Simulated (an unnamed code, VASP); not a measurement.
## Al2Si in VASP and in the unnamed code

Contents of INCAR:

```
SYSTEM = Al2Si
PREC     = Accurate       ! precision mode
ENCUT    = 500            ! plane-wave cutoff, eV
EDIFF    = 1E-6           ! SCF threshold, eV
ISMEAR   = 0              ! smearing method
SIGMA    = 0.1            ! smearing width, eV
LREAL    = .FALSE.        ! projectors in reciprocal space
LASPH    = .TRUE.         ! aspherical terms in the spheres
NELM     = 120            ! most SCF steps
ALGO     = Normal         ! electronic algorithm
ISIF     = 2              ! what is computed and relaxed
LWAVE    = .FALSE.        ! write WAVECAR
LCHARG   = .TRUE.         ! write CHGCAR
GGA      = PE             ! functional
LELF     = .TRUE.         ! ELF
LVHAR    = .TRUE.       
NBANDS   = 12             ! bands
GGA_COMPAT= .FALSE.
```

File KPOINTS:

```
regular mesh
0
G
  6 6 4
  0 0 0
```

Contents of POSCAR:

```
Al2Si
1.0
    2.7335548900      0.0000000000      0.0000000000
    0.0000000000      2.7335548900      0.0000000000
    0.0000000000      0.0000000000      5.6667670900
Al Si
2 1
Direct
    0.5000000000      0.5000000000      0.2843227100
    0.5000000000      0.5000000000      0.7156772900
    0.0000000000      0.0000000000      0.0000000000
```

Input for the unnamed code:

```yaml
crystal:
  lattice:
    - [2.73355489, 0.0, 0.0]
    - [0.0, 2.73355489, 0.0]
    - [0.0, 0.0, 5.66676709]
  atoms:
    - { symbol: Al, position: [0.5, 0.5, 0.28432271] }
    - { symbol: Al, position: [0.5, 0.5, 0.71567729] }
    - { symbol: Si, position: [0.0, 0.0, 0.0] }
basis:
  ecutwfc: 420
kpoints:
  mp_grid: { grid: [6, 6, 4] }
hamiltonian:
  xc: pbe
scf:
  occupations: { method: gaussian, width: 0.1 }
  lower_state_search: "off"
output:
  forces: true
  stress: true
  eigenvalues: true
```

Change from the starting cell: species swapped into the Ga2Cu type (P4/mmm, No. 123).

Alike in both runs: task single point; functional PBE; k mesh 6 × 6 × 4; occupations gaussian, width 0.1 eV; no spin polarisation.

|  | VASP | unnamed code |
| --- | --- | --- |
| version | VASP 6.6.1 | unnamed code |
| potentials or method | VASP PAW PBE potentials, release 64 (Al, Si) | scalar-relativistic, plane waves, PAW |
| plane-wave cutoff (eV) | 500 | 420 |
| valence electrons in the cell | 10 | 10 |

```csv
,VASP,unnamed code,unnamed code less VASP
gap on the k mesh at the Fermi level (eV),none,none,-
pressure (GPa),23.1,23.2,+0.09
"traceless stress, the component that is largest in VASP (GPa)",3.24,3.25,+0.012
rms of the force components (eV/Å),0.334,0.336,+0.0022
```

Atom by atom the forces differ by 0.002 eV/Å (rms over components). A gap of «none» marks a metal or a gap that the smearing closes. The functional is the same, so the differences come from potentials, cutoffs and numerics.

The k mesh is coarse, so the values compare programs but aren't converged.

Cost of the runs:

|  | VASP | unnamed code |
| --- | --- | --- |
| wall time | not given | 0.99 s |
| run on | 1 core | 1 thread |
| processor | Intel Xeon 8259CL | Arm Neoverse V1 |
| launch command | `mpirun -np 1 vasp_std > vasp.out` | `dft run input.yaml --threads 1 --pin off --max-ram 2560MiB --backend cpu --events-out ev --progress --plain --runs-dir out` |

Each run was timed once on a shared host, so it is rough. A run may also have computed things that aren't shown. The unnamed code was a development build. These times show the scale of the cost.
